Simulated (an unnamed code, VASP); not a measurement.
# Two plane-wave programs on C

INCAR

```
SYSTEM = C
PREC = Accurate
ENCUT = 600
EDIFF = 1E-7
ISMEAR = 0
SIGMA = 0.1
LREAL = .False.
LASPH = .True.
NELM = 80
ALGO = Normal
ISIF = 3
LWAVE = .False.
LCHARG = .False.
GGA = PS
IBRION = 2
NSW = 100
EDIFFG = -0.01
```

KPOINTS

```
regular mesh
0
Gamma
  27 27 8
  0 0 0
```

File POSCAR:

```
C
1.0
    2.4561701622      0.0000000000      0.0000000000
   -1.2280850811      2.1271057565      0.0000000000
    0.0000000000      0.0000000000      8.5238033600
C
2
Direct
    0.3333333300      0.6666666700      0.0000000000
    0.6666666700      0.3333333300      0.0000000000
```

Input for the unnamed code:

```yaml
crystal:
  lattice:
    - [2.4561701622, 0.0, 0.0]
    - [-1.2280850811, 2.1271057565, 0.0]
    - [0.0, 0.0, 8.52380336]
  atoms:
    - { symbol: C, position: [0.33333333, 0.66666667, 0.0] }
    - { symbol: C, position: [0.66666667, 0.33333333, 0.0] }
basis:
  ecutwfc: 420
kpoints:
  mp_grid: { grid: [27, 27, 8] }
hamiltonian:
  xc: pbesol
scf:
  occupations: { method: gaussian, width: 0.1 }
output:
  forces: true
  stress: true
  eigenvalues: true
relax:
  adjacent_minimum: "off"
  f_tol: 0.01
  max_steps: 80
  cell: { stress_tol: 0.05 }
```

Alike in both runs: task relaxation of cell and atoms; functional PBEsol; k mesh 27 × 27 × 8; occupations gaussian, width 0.1 eV; no spin polarisation.

|  | VASP | unnamed code |
| --- | --- | --- |
| version | VASP 6.6.1 | unnamed code |
| potentials or method | VASP PAW PBE potentials, release 64 (C), cutoff 600 eV | scalar-relativistic, plane waves, PAW |
| valence electrons in the cell | 8 | 8 |

The unnamed code gave:

```
gap on the k mesh at the Fermi level, each at its own relaxed structure (eV) : none
relaxed volume (Å³/atom)                                                     : 22.31
relaxed cell length with the largest relative difference (Å)                 : 8.523
```

Question: Estimate VASP's values.

Answer: gap on the k mesh at the Fermi level, each at its own relaxed structure (eV): none; relaxed volume (Å³/atom): 15.98; relaxed cell length with the largest relative difference (Å): 6.102.

VASP's potentials were made for PBE, not for PBEsol. A gap of «none» marks a metal or a gap that the smearing closes. One of these differences is far larger than is usual between the two programs; its cause wasn't traced.

Noted on VASP's run: the volume moved by over 15 %.
